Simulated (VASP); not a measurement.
# Ti (Pm-3m) in VASP: single point with BLYP

Aim: the single point of Ti with BLYP.

Everything below comes from runs of VASP 6.6.1. Logs are shortened: lines on timing, memory, paths and dates and some standing lists are left out, and cuts for length are marked.

### 1 The cell of the first run

The structure is cubic, space group Pm-3m (No. 221). Conventional cell: a = 2.674 Å, b = 2.674 Å, c = 2.674 Å, α = 90.00°, β = 90.00°, γ = 90.00°. Within 3.5 Å of Ti (site symmetry m-3m) lie 6 Ti at 2.67 Å.

This isn't the form of Ti at room conditions, which is hcp.

### 2 Single point, BLYP

Contents of INCAR:

```
AGGAC = 1.0
AGGAX = 1.0
ALDAC = 0.0
ALDAX = 1.0
ALGO = Normal
EDIFF = 1E-6
ENCUT = 500
GGA = B5
GGA_COMPAT = F
ISIF = 2
ISMEAR = -1
LASPH = T
LCHARG = F
LREAL = F
LWAVE = F
NBANDS = 12
NELM = 120
PREC = Accurate
SIGMA = 0.1
```

Contents of KPOINTS:

```
k-points
0
Gamma
  12 12 12
```

Contents of POSCAR:

```
Ti
1.0
    2.6743258376      0.0000000000      0.0000000000
    0.0000000000      2.6743258376      0.0000000000
    0.0000000000      0.0000000000      2.6743258376
Ti
1
Direct
    0.0000000000      0.0000000000      0.0000000000
```

Potentials or basis: VASP PAW PBE potentials, release 64 (Ti_sv).

The run is started by

```console
cat potpaw_PBE.64/Ti_sv/POTCAR > POTCAR
mpirun -np 1 vasp_std > vasp.out
```

OUTCAR:

```text
EDIFF = 1E-6
   ENCUT = 500
   GGA = B5
   ISIF = 2
   ISMEAR = -1
   LASPH = T
   LREAL = F
   NELM = 120
   PREC = Accurate

 ion  position               nearest neighbor table
   1  0.000  0.000  0.000-

  LATTYP: Found a simple cubic cell.
 ALAT       =     2.6743258376

  Lattice vectors:

 A1 = (   2.6743258376,   0.0000000000,   0.0000000000)
 A2 = (   0.0000000000,   2.6743258376,   0.0000000000)
 A3 = (   0.0000000000,   0.0000000000,   2.6743258376)

Analysis of symmetry for initial positions (statically):
=====================================================================
 Subroutine PRICEL returns:
 Original cell was already a primitive cell.

 Routine SETGRP: Setting up the symmetry group for a
 simple cubic supercell.

 Subroutine GETGRP returns: Found 48 space group operations
 (whereof 48 operations were pure point group operations)
 out of a pool of 48 trial point group operations.

The static configuration has the point symmetry O_h .

Analysis of symmetry for dynamics (positions and initial velocities):
=====================================================================
 Subroutine PRICEL returns:
 Original cell was already a primitive cell.

 Routine SETGRP: Setting up the symmetry group for a
 simple cubic supercell.

 Subroutine GETGRP returns: Found 48 space group operations
 (whereof 48 operations were pure point group operations)
 out of a pool of 48 trial point group operations.

The dynamic configuration has the point symmetry O_h .

 Subroutine INISYM returns: Found 48 space group operations
 (whereof 48 operations are pure point group operations),
 and found     1 'primitive' translations

----------------------------------------------------------------------------------------

                                     Primitive cell

  volume of cell :      19.1268

  direct lattice vectors                    reciprocal lattice vectors
     2.674325838  0.000000000  0.000000000     0.373926014  0.000000000  0.000000000
     0.000000000  2.674325838  0.000000000     0.000000000  0.373926014  0.000000000
     0.000000000  0.000000000  2.674325838     0.000000000  0.000000000  0.373926014

  length of vectors
     2.674325838  2.674325838  2.674325838     0.373926014  0.373926014  0.373926014

  position of ions in fractional coordinates (direct lattice)
     0.000000000  0.000000000  0.000000000

  ion indices of the primitive-cell ions
   primitive index   ion index
                 1           1

----------------------------------------------------------------------------------------

 KPOINTS: k-points

Automatic generation of k-mesh.
 Grid dimensions read from file:
 generate k-points for:   12   12   12

 Generating k-lattice:

  Cartesian coordinates                     Fractional coordinates (reciprocal lattice)
     0.031160501  0.000000000  0.000000000     0.083333333  0.000000000  0.000000000
     0.000000000  0.031160501  0.000000000     0.000000000  0.083333333  0.000000000
     0.000000000  0.000000000  0.031160501     0.000000000  0.000000000  0.083333333

  Length of vectors
     0.031160501  0.031160501  0.031160501

  Shift w.r.t. Gamma in fractional coordinates (k-lattice)
     0.000000000  0.000000000  0.000000000

 Subroutine IBZKPT returns following result:
 ===========================================

 Found     84 irreducible k-points:

 Following reciprocal coordinates:
            Coordinates               Weight
  0.000000  0.000000  0.000000      1.000000
  0.083333  0.000000  0.000000      6.000000
  0.166667  0.000000  0.000000      6.000000
  0.250000  0.000000  0.000000      6.000000
  0.333333  0.000000  0.000000      6.000000
  0.416667  0.000000  0.000000      6.000000
[... 16 lines left out ...]
  0.333333  0.333333  0.000000     12.000000
  0.416667  0.333333  0.000000     24.000000
 [... further k-points ...]
   k-points           NKPTS =     84   k-points in BZ     NKDIM =     84   number of bands    NBANDS=     12
   number of dos      NEDOS =    301   number of ions     NIONS =      1
   total plane-waves  NPLWV =   8000
   dimension x,y,z NGX =    20 NGY =   20 NGZ =   20
   dimension x,y,z NGXF=    40 NGYF=   40 NGZF=   40
   ions per type =               1
   NGX,Y,Z   is equivalent  to a cutoff of  12.43, 12.43, 12.43 a.u.
   NGXF,Y,Z  is equivalent  to a cutoff of  24.87, 24.87, 24.87 a.u.
 SYSTEM =  unknown system
   PREC   = accura    normal or accurate (medium, high low for compatibility)
   ISTART =      0    job   : 0-new  1-cont  2-samecut
   ICHARG =      2    charge: 1-file 2-atom 10-const
   ISPIN  =      1    spin polarized calculation?
   LNONCOLLINEAR =      F non collinear calculations
   LSORBIT =      F    spin-orbit coupling
   LASPH  =      T    aspherical Exc in radial PAW
   ENCUT  =  500.0 eV  36.75 Ry    6.06 a.u.   4.88  4.88  4.88*2*pi/ulx,y,z
   NELM   =    120;   NELMIN=  2; NELMDL= -5     # of ELM steps
   EDIFF  = 0.1E-05   stopping-criterion for ELM
   LREAL  =      F    real-space projection
   EDIFFG = 0.1E-04   stopping-criterion for IOM
   NSW    =      0    number of steps for IOM
   IBRION =     -1    ionic relax: 0-MD 1-quasi-New 2-CG
   NFREE  =      0    steps in history (QN), initial steepest desc. (CG)
   ISIF   =      2    stress and relaxation
   ISYM   =      2    0-nonsym 1-usesym 2-fastsym
   POTIM  = 0.5000    time-step for ionic-motion
   TEBEG  =    0.0;   TEEND  =   0.0 temperature during run
   PSTRESS=    0.0 pullay stress
   NELECT =      12.0000    total number of electrons
   NUPDOWN=      -1.0000    fix difference up-down
   EMIN   =  10.00;   EMAX   =-10.00  energy-range for DOS
   EFERMI =   0.00;   METHOD = LEGACY
   ISMEAR =    -1;   SIGMA  =   0.10  broadening in eV -4-tet -1-fermi 0-gaus
   EFERMI_NEDOS =   21; number of points for ismear=-14 and -15
   IALGO  =     38    algorithm
   IMIX   =      4    mixing-type and parameters
     AMIX     =   0.40;   BMIX     =  1.00
     AMIX_MAG =   1.60;   BMIX_MAG =  1.00
  volume/ion in A,a.u.               =      19.13       129.07
  Fermi-wavevector in a.u.,A,eV,Ry     =   1.401482  2.648417 26.723916  1.964152
  Thomas-Fermi vector in A             =   2.524339
   LORBIT       =      0    0 simple, 1 ext, 2 COOP (PROOUT), +10 PAW based schemes
   GGA     = B5    functional components
   LHFCALC =     F    Hartree Fock is set to
   AEXX    =    0.0000 exact exchange contribution
   IVDW    =     0    specifies the selected vdW correction
   LEPSILON=     F    determine dielectric tensor
   LRPA    =     F    only Hartree local field effects (RPA)
 non-spin polarized calculation
  energy-cutoff  :      500.00
  volume of cell :       19.13
 maximum number of plane-waves:       500
 NGX is ok and might be reduce to    20

 number of electron      11.9999996 magnetization

 Free energy of the ion-electron system (eV)
  ---------------------------------------------------
  ext. energy  EPLUGINS =         0.00000000
  ---------------------------------------------------
  free energy    TOTEN  =        -6.09696319 eV

  energy without entropy =       -6.01798584  energy(sigma->0) =       -6.05747452

 E-fermi :   7.6060     XC(G=0): -10.3928

 val. band max:        7.5807829207   @ k =   0.5000   0.4167   0.0833
 cond. band min:       7.6108145447   @ k =   0.3333   0.0000   0.0000
 fundamental gap:      0.0300316239
 Fermi energy:         7.6060372279

 k-point     1 :       0.0000    0.0000    0.0000
  band No.  band energies     occupation
      1     -48.7630      2.00000
      2     -24.7619      2.00000
      3     -24.7619      2.00000
      4     -24.7619      2.00000
      5       2.1803      2.00000
      6       6.3331      1.99999
      7       6.3331      1.99999
      8      11.2891      0.00000
      9      11.2891      0.00000
     10      11.2891      0.00000
     11      22.9989      0.00000
     12      22.9989      0.00000

 k-point     2 :       0.0833    0.0000    0.0000
  band No.  band energies     occupation
      1     -48.7557      2.00000
      2     -24.8160      2.00000
      3     -24.7573      2.00000
      4     -24.7573      2.00000
      5       2.3533      2.00000
      6       6.3739      1.99999
      7       6.4555      1.99998
      8      11.1492      0.00000
      9      11.1492      0.00000
     10      11.2996      0.00000
     11      21.7068      0.00000
     12      23.2757      0.00000

 k-point     3 :       0.1667    0.0000    0.0000
  band No.  band energies     occupation
      1     -48.7357      2.00000
      2     -24.9621      2.00000
      3     -24.7448      2.00000
      4     -24.7448      2.00000
      5       2.8473      2.00000
      6       6.4877      1.99997
      7       6.7931      1.99941
      8      10.7889      0.00000
      9      10.7889      0.00000
     10      11.3282      0.00000
     11      19.5058      0.00000
     12      24.0480      0.00000
[... 286 lines left out ...]
 k-point    23 :       0.3333    0.3333    0.0000
  band No.  band energies     occupation
      1     -48.6005      2.00000
      2     -25.2819      2.00000
      3     -25.2641      2.00000
      4     -24.6611      2.00000
      5       5.5900      2.00000
      6       7.0096      1.99488
      7       9.3698      0.00000
      8      10.0566      0.00000
      9      10.1197      0.00000
     10      10.2500      0.00000
     11      16.0695      0.00000
     12      19.4590      0.00000

 k-point    24 :       0.4167    0.3333    0.0000
  band No.  band energies     occupation
      1     -48.5807      2.00000
      2     -25.4056      2.00000
      3     -25.2539      2.00000
      4     -24.6490      2.00000
      5       5.6233      2.00000
      6       7.0820      1.98946
      7       9.7013      0.00000
      8       9.9202      0.00000
      9      10.2532      0.00000
     10      11.0828      0.00000
     11      14.8767      0.00000
     12      19.8436      0.00000

 [... further k-points ...]

------------------------ aborting loop because EDIFF is reached ----------------------------------------

  FORCE on cell =-STRESS in cart. coord.  units (eV):
  Direction    XX          YY          ZZ          XY          YZ          ZX
  --------------------------------------------------------------------------------------
  -------------------------------------------------------------------------------------
  Total       -0.0103822     -0.0103822     -0.0103822     -0.0000000      0.0000000     -0.0000000
  in kB       -0.8696735     -0.8696735     -0.8696735     -0.0000000      0.0000000     -0.0000000
  external PRESSURE =      -0.8696735 kB  Pullay stress =       0.0000000 kB

 VOLUME and BASIS-vectors are now :
 -----------------------------------------------------------------------------
  energy-cutoff  :      500.00
  volume of cell :       19.13
      direct lattice vectors                 reciprocal lattice vectors
     2.674325838  0.000000000  0.000000000     0.373926014  0.000000000  0.000000000
     0.000000000  2.674325838  0.000000000     0.000000000  0.373926014  0.000000000
     0.000000000  0.000000000  2.674325838     0.000000000  0.000000000  0.373926014

 POSITION                                       TOTAL-FORCE (eV/Angst)
 -----------------------------------------------------------------------------------
      0.00000      0.00000      0.00000         0.000000      0.000000      0.000000
 -----------------------------------------------------------------------------------
    total drift:                                0.000000      0.000000      0.000000

  FREE ENERGIE OF THE ION-ELECTRON SYSTEM (eV)
  ---------------------------------------------------
  free  energy   TOTEN  =        -6.0969631926 eV

  energy  without entropy=       -6.0179858387  energy(sigma->0) =       -6.05747452
```

Wall time 16 s (1 thread of Intel Xeon 8481C, shared host); peak memory 0.13 GiB.

What came out:

```yaml
Free_energy: -6.0970 eV
Pressure: -0.1 GPa
Band_gap_on_the_k_mesh: zero (bands 6 and 7 overlap by 2.05 eV)
```

Levels at points of the mesh, in eV from the Fermi level:
| k point | band 2 | band 3 | band 4 | band 5 | band 6 | band 7 | band 8 | band 9 | band 10 | band 11 |
| --- | --- | --- | --- | --- | --- | --- | --- | --- | --- | --- |
| (0.00, 0.00, 0.00) | -32.37 | -32.37 | -32.37 | -5.43 | -1.27 | -1.27 | 3.68 | 3.68 | 3.68 | 15.39 |
| (0.50, 0.00, 0.00) | -33.14 | -32.30 | -32.30 | -1.80 | -0.61 | -0.03 | 1.94 | 1.94 | 3.84 | 6.86 |
| (0.50, 0.50, 0.00) | -33.03 | -33.03 | -32.23 | -2.44 | -0.19 | 2.32 | 2.32 | 4.69 | 5.11 | 5.11 |
| (0.50, 0.50, 0.50) | -32.93 | -32.93 | -32.93 | -1.06 | -1.06 | -1.06 | 4.79 | 4.79 | 9.25 | 10.95 |

Caveat: the PAW data sets were made with another functional, which shifts forces and pressure a little.

The gap in the log of VASP goes by the Fermi energy; the results here count the filled bands.